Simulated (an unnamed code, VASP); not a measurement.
## In2O3 in VASP and in the unnamed code

```
CELL_PARAMETERS angstrom
-2.79227 4.83551 -0.00566
-5.57235 0.00699 -0.00785
-2.78126 1.61242 4.91236
ATOMIC_POSITIONS crystal
In 0.14273 0.14241 0.57181
In 0.35712 0.35753 0.92821
In 0.85726 0.85758 0.42820
In 0.64288 0.64247 0.07180
O 0.24974 0.95352 0.24992
O 0.54632 0.25015 0.25013
O 0.95344 0.54650 0.24994
O 0.75026 0.04648 0.75008
O 0.45369 0.74985 0.74986
O 0.04657 0.45350 0.75005
```

Change from the starting cell: cell x1, atoms moved at random (sigma 0.05 Å) and cell strained at random (1.5 %), then relaxed without symmetry.

Alike in both runs: functional PBE; k mesh 4 × 4 × 4; occupations gaussian, width 0.1 eV; no spin polarisation.

The unnamed code relaxed the structure, and its values are those at the end. VASP's run is a single point on that final structure, the one shown.

|  | VASP | unnamed code |
| --- | --- | --- |
| version | VASP 6.6.1 | unnamed code |
| potentials or method | VASP PAW PBE potentials, release 64 (In_d, O), cutoff 520 eV | scalar-relativistic, plane waves, PAW |
| valence electrons in the cell | 88 | 88 |

The unnamed code gave:

```
gap on the k mesh at the Fermi level (eV) : 0.97
least direct gap on the mesh (eV)         : 1.04
pressure (GPa)                            : 0.0
rms of the force components (eV/Å)        : 0.003
```

Question: Estimate VASP's values.

Answer: gap on the k mesh at the Fermi level (eV): 0.97; least direct gap on the mesh (eV): 1.03; pressure (GPa): 0.4; rms of the force components (eV/Å): 0.009.

Run times:

|  | VASP | unnamed code |
| --- | --- | --- |
| wall time | not given | 65 s |
| run on | 1 core | 1 thread |
| processor | Intel Xeon 8259CL | Intel Xeon 6975P-C (Granite Rapids) |
| launch command | `mpirun -np 1 vasp_std > vasp.out` | `dft run input.yaml --threads 1 --pin off --max-ram 2560MiB --backend cpu --events-out ev --progress --plain --runs-dir out` |

Each time is that of a single run on a host shared with other jobs, which can slow it. The unnamed code's time covers its whole relaxation, of 5 steps. The unnamed code was a development build. These times show the scale of the cost.
